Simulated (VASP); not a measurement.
# BH3W8C8 in VASP: notebook, part 2 of 3

VASP 6.6.1. The steps go on from the part before.

## (3) Single point, PBEsol

INCAR reads:

```
SYSTEM = BH3W8C8
  ALGO = Normal
  EDIFF = 1E-6
  ENCUT = 520
  GGA = PS
  ISIF = 2
  ISMEAR = -1
  LASPH = .TRUE.
  LCHARG = .FALSE.
  LREAL = Auto
  LWAVE = .FALSE.
  NBANDS = 91
  NELM = 60
  PREC = Accurate
  SIGMA = 0.15
```

KPOINTS reads:

```
k-points
0
G
  3 3 1
  0 0 0
```

POSCAR reads:

```
BH3W8C8
1.0
    5.7257000000      0.0000000000      0.0000000000
   -2.8628500000      4.9586020000      0.0000000000
    0.0000000000      0.0000000000     17.2151200000
W C B H
8 8 1 3
Direct
    0.0000000000      0.0000000000      0.0580884711
    0.0075271170      0.0208526516      0.2190225802
    0.0000042654      0.4999997983      0.0580884711
   -0.0239131953      0.4736818966      0.2171347048
    0.4999912674      0.0000000000      0.0580884711
    0.4969566814      0.0008470129      0.2270562157
    0.4999955329      0.4999997983      0.0580884711
    0.5146724733      0.5114344729      0.2258073136
    0.3489343570      0.1875730297      0.1354913588
    0.2774867197      0.1461500641      0.2953334046
    0.3331628387      0.6564753533      0.1342017947
    0.3318426012      0.6666193415      0.3096464039
    0.7998888284      0.1272939429      0.1350615041
    0.8139825877      0.2001572217      0.3170991547
    0.8243920229      0.6565560212      0.1344573840
    0.8215644392      0.5941392352      0.2998178346
    0.1361893307      0.7183677980      0.3099600816
   -0.0594560237      0.3084942086      0.3595269740
    0.4343125716      0.5780056556      0.3451733128
    0.2931728168      1.2349650163      0.3479615594
```

Potentials or basis: VASP PAW PBE potentials, release 64 (W_sv, C, B, H).

The run is started by

```bash
$ cat potpaw_PBE.64/W_sv/POTCAR potpaw_PBE.64/C/POTCAR potpaw_PBE.64/B/POTCAR potpaw_PBE.64/H/POTCAR > POTCAR
$ mpirun -np 1 vasp_std > vasp.out
```

OUTCAR:

```text
SYSTEM = BH3W8C8
   EDIFF = 1E-6
   ENCUT = 520
   GGA = PS
   ISIF = 2
   ISMEAR = -1
   LASPH = .TRUE.
   LREAL = Auto
   NELM = 60
   PREC = Accurate

 ion  position               nearest neighbor table
   1  0.000  0.000  0.058-  13 2.11  15 2.15   9 2.19   2 2.77   5 2.86   7 2.86   3 2.86   3 2.86
                             7 2.86   5 2.86
   2  0.008  0.021  0.219-  10 1.88  13 2.14   9 2.22  15 2.32  14 2.50  16 2.54   4 2.69  17 2.70
                             1 2.77   8 2.86   6 2.86   6 2.87   8 2.87   4 3.05
   3  0.000  0.500  0.058-  15 2.11  11 2.11  13 2.28   4 2.74   7 2.86   5 2.86   1 2.86   1 2.86
                             5 2.86   7 2.86
   4  0.976  0.474  0.217-  16 1.97  17 2.02  15 2.19  14 2.20  13 2.22  11 2.27  12 2.38   2 2.69
                             6 2.73   3 2.74   8 2.76   8 2.99   6 3.01   2 3.05
   5  0.500  0.000  0.058-  13 2.00   9 2.15  11 2.15   1 2.86   3 2.86   7 2.86   7 2.86   3 2.86
                             1 2.86   6 2.91
   6  0.497  0.001  0.227-  10 2.17  12 2.18  13 2.19  14 2.22   9 2.29  11 2.34  17 2.36   4 2.73
                             8 2.85   2 2.86   2 2.87   8 2.87   5 2.91   4 3.01
   7  0.500  0.500  0.058-   9 2.04  11 2.07  15 2.08   3 2.86   5 2.86   1 2.86   1 2.86   5 2.86
                             3 2.86   8 2.89
   8  0.515  0.511  0.226-  16 2.03  19 2.18  10 2.19  15 2.20  12 2.21   9 2.24  11 2.26   4 2.76
                             6 2.85   2 2.86   2 2.87   6 2.87   7 2.89   4 2.99
   9  0.349  0.188  0.135-   7 2.04   5 2.15   1 2.19   2 2.22   8 2.24   6 2.29
  10  0.277  0.146  0.295-  20 1.02   2 1.88   6 2.17   8 2.19
  11  0.333  0.656  0.134-   7 2.07   3 2.11   5 2.15   8 2.26   4 2.27   6 2.34
  12  0.332  0.667  0.310-  19 1.13  17 1.29   6 2.18   8 2.21   4 2.38
  13  0.800  0.127  0.135-   5 2.00   1 2.11   2 2.14   6 2.19   4 2.22   3 2.28
  14  0.814  0.200  0.317-  18 1.00   4 2.20   6 2.22   2 2.50
  15  0.824  0.657  0.134-   7 2.08   3 2.11   1 2.15   4 2.19   8 2.20   2 2.32
  16  0.822  0.594  0.300-  17 1.58   4 1.97   8 2.03   2 2.54
  17  0.136  0.718  0.310-  12 1.29  16 1.58   4 2.02   6 2.36   2 2.70
  18  0.941  0.308  0.360-  14 1.00
  19  0.434  0.578  0.345-  12 1.13   8 2.18
  20  0.293  0.235  0.348-  10 1.02

  LATTYP: Found a hexagonal cell.
 ALAT       =     5.7257000000
 C/A-ratio  =     3.0066402361

  Lattice vectors:

 A1 = (   5.7257000000,   0.0000000000,   0.0000000000)
 A2 = (  -2.8628500000,   4.9586020000,   0.0000000000)
 A3 = (   0.0000000000,   0.0000000000,  17.2151200000)

Analysis of symmetry for initial positions (statically):
=====================================================================
 Subroutine PRICEL returns:
 Original cell was already a primitive cell.

 Routine SETGRP: Setting up the symmetry group for a
 hexagonal supercell.

 Subroutine GETGRP returns: Found  1 space group operations
 (whereof  1 operations were pure point group operations)
 out of a pool of 24 trial point group operations.

The static configuration has the point symmetry C_1 .

Analysis of symmetry for dynamics (positions and initial velocities):
=====================================================================
 Subroutine PRICEL returns:
 Original cell was already a primitive cell.

 Routine SETGRP: Setting up the symmetry group for a
 hexagonal supercell.

 Subroutine GETGRP returns: Found  1 space group operations
 (whereof  1 operations were pure point group operations)
 out of a pool of 24 trial point group operations.

The dynamic configuration has the point symmetry C_1 .

 Subroutine INISYM returns: Found  1 space group operations
[... 96 lines left out ...]
   number of dos      NEDOS =    301   number of ions     NIONS =     20
   total plane-waves  NPLWV = 294912
   dimension x,y,z NGX =    48 NGY =   48 NGZ =  128
   dimension x,y,z NGXF=    96 NGYF=   96 NGZF=  256
   ions per type =               8   8   1   3
   NGX,Y,Z   is equivalent  to a cutoff of  13.94, 13.94, 12.36 a.u.
   NGXF,Y,Z  is equivalent  to a cutoff of  27.87, 27.87, 24.72 a.u.
 SYSTEM =  BH3W8C8
   PREC   = accura    normal or accurate (medium, high low for compatibility)
   ISTART =      0    job   : 0-new  1-cont  2-samecut
   ICHARG =      2    charge: 1-file 2-atom 10-const
   ISPIN  =      1    spin polarized calculation?
   LNONCOLLINEAR =      F non collinear calculations
   LSORBIT =      F    spin-orbit coupling
   LASPH  =      T    aspherical Exc in radial PAW
   ENCUT  =  520.0 eV  38.22 Ry    6.18 a.u.  10.65 10.65 32.01*2*pi/ulx,y,z
   NELM   =     60;   NELMIN=  2; NELMDL= -5     # of ELM steps
   EDIFF  = 0.1E-05   stopping-criterion for ELM
   LREAL  =      T    real-space projection
   EDIFFG = 0.1E-04   stopping-criterion for IOM
   NSW    =      0    number of steps for IOM
   IBRION =     -1    ionic relax: 0-MD 1-quasi-New 2-CG
   NFREE  =      0    steps in history (QN), initial steepest desc. (CG)
   ISIF   =      2    stress and relaxation
   ISYM   =      2    0-nonsym 1-usesym 2-fastsym
   POTIM  = 0.5000    time-step for ionic-motion
   TEBEG  =    0.0;   TEEND  =   0.0 temperature during run
   PSTRESS=    0.0 pullay stress
   NELECT =     150.0000    total number of electrons
   NUPDOWN=      -1.0000    fix difference up-down
   EMIN   =  10.00;   EMAX   =-10.00  energy-range for DOS
   EFERMI =   0.00;   METHOD = LEGACY
   ISMEAR =    -1;   SIGMA  =   0.15  broadening in eV -4-tet -1-fermi 0-gaus
   EFERMI_NEDOS =   21; number of points for ismear=-14 and -15
   IALGO  =     38    algorithm
   IMIX   =      4    mixing-type and parameters
     AMIX     =   0.40;   BMIX     =  1.00
     AMIX_MAG =   1.60;   BMIX_MAG =  1.00
  volume/ion in A,a.u.               =      24.44       164.92
  Fermi-wavevector in a.u.,A,eV,Ry     =   1.104263  2.086755 16.590908  1.219397
  Thomas-Fermi vector in A             =   2.240733
   LORBIT       =      0    0 simple, 1 ext, 2 COOP (PROOUT), +10 PAW based schemes
   GGA     = PS    functional components
   LHFCALC =     F    Hartree Fock is set to
   AEXX    =    0.0000 exact exchange contribution
   IVDW    =     0    specifies the selected vdW correction
   LEPSILON=     F    determine dielectric tensor
   LRPA    =     F    only Hartree local field effects (RPA)
 non-spin polarized calculation
  energy-cutoff  :      520.00
  volume of cell :      488.76
 maximum number of plane-waves:     13217
 NGX is ok and might be reduce to    42

 number of electron     149.9999989 magnetization

 Free energy of the ion-electron system (eV)
  ---------------------------------------------------
  ext. energy  EPLUGINS =         0.00000000
  ---------------------------------------------------
  free energy    TOTEN  =      -190.35232900 eV

  energy without entropy =     -190.00201791  energy(sigma->0) =     -190.17717345

 E-fermi :   0.8689     XC(G=0):  -6.1280

 val. band max:        0.8486072337   @ k =   0.0000   0.0000   0.0000
 cond. band min:       0.9290794467   @ k =   0.0000   0.3333   0.0000
 fundamental gap:      0.0804722130
 Fermi energy:         0.8689329661

 k-point     1 :       0.0000    0.0000    0.0000
  band No.  band energies     occupation
      1     -73.3650      2.00000
      2     -73.2457      2.00000
      3     -73.0556      2.00000
      4     -73.0120      2.00000
      5     -72.9573      2.00000
      6     -72.9365      2.00000
[... 439 lines left out ...]
     86       3.4795      0.00000
     87       3.5462      0.00000
 [bands above 87 left out]

------------------------ aborting loop because EDIFF is reached ----------------------------------------

  FORCE on cell =-STRESS in cart. coord.  units (eV):
  Direction    XX          YY          ZZ          XY          YZ          ZX
  --------------------------------------------------------------------------------------
  -------------------------------------------------------------------------------------
  Total       14.1060929      9.5634054      9.6641386     -0.5358413      7.5273518      2.3335159
  in kB       46.2401706     31.3491128     31.6793190     -1.7565029     24.6748715      7.6493309
  external PRESSURE =      36.4228675 kB  Pullay stress =       0.0000000 kB

 VOLUME and BASIS-vectors are now :
 -----------------------------------------------------------------------------
  energy-cutoff  :      520.00
  volume of cell :      488.76
      direct lattice vectors                 reciprocal lattice vectors
     5.725700000  0.000000000  0.000000000     0.174651134  0.100834872  0.000000000
    -2.862850000  4.958602000  0.000000000     0.000000000  0.201669745  0.000000000
     0.000000000  0.000000000 17.215120000     0.000000000  0.000000000  0.058088471

 POSITION                                       TOTAL-FORCE (eV/Angst)
 -----------------------------------------------------------------------------------
      0.00000      0.00000      1.00000         0.185564     -0.199207     -0.117311
     -0.01660      0.10340      3.77050        -1.972171     -3.924310     -0.961883
     -1.43140      2.47930      1.00000         0.005291     -0.358884     -0.503190
      4.23270      2.34880      3.73800         2.938187     -0.630779     -3.276939
      2.86280      0.00000      1.00000        -0.917571     -0.705116      0.028489
      2.84300      0.00420      3.90880         0.080930     -0.007917      0.850292
[... 12 lines left out ...]
      0.83200      2.86610      5.94220        -0.626690      0.487919      0.044183
      1.00595      1.16510      5.99020         0.018683      0.397282      3.075758
 -----------------------------------------------------------------------------------
    total drift:                               -0.000557      0.003034     -0.002449

  FREE ENERGIE OF THE ION-ELECTRON SYSTEM (eV)
  ---------------------------------------------------
  free  energy   TOTEN  =      -190.3523289970 eV

  energy  without entropy=     -190.0020179060  energy(sigma->0) =     -190.17717345
```

It took 35 min on 1 thread of Intel Xeon 8259CL, shared host; peak memory 0.71 GiB.

Results:

| Item | Value |
| --- | --- |
| Free energy | -190.3523 eV |
| Largest force | 11.238 eV/Å |
| Band gap on the k mesh | zero (bands 75 and 76 overlap by 0.67 eV) |

Forces on the atoms (eV/Å):
```
W    0.186 -0.199 -0.117
W   -1.972 -3.924 -0.962
W    0.005 -0.359 -0.503
W    2.938 -0.631 -3.277
W   -0.918 -0.705  0.028
W    0.081 -0.008  0.850
W   -0.112  0.154 -0.371
W   -0.799 -0.804 -1.485
C   -0.478 -1.660  0.720
C    3.347  0.668 -0.193
C   -0.899  0.616  0.615
C    7.312 -1.838 -1.113
C    1.090  2.378  0.395
C   -2.186 -2.833 -6.915
C    0.431  0.762  0.349
C    0.900  2.131  1.716
B   -9.915  4.147  3.286
H    1.598  1.221  3.856
H   -0.627  0.488  0.044
H    0.019  0.397  3.076
```

Caveat: the k points lie up to 0.42 Å⁻¹ apart, too coarse for converged energies and pressures of a metal; there is no dipole correction, which matters where the two faces differ; the PAW data sets were made with another functional, which shifts forces and pressure a little; spin-orbit coupling is left out, which moves the levels of the heavy elements.

(Continued in part 3 of 3.)

The gap in the log of VASP goes by the Fermi energy; the results here count the filled bands.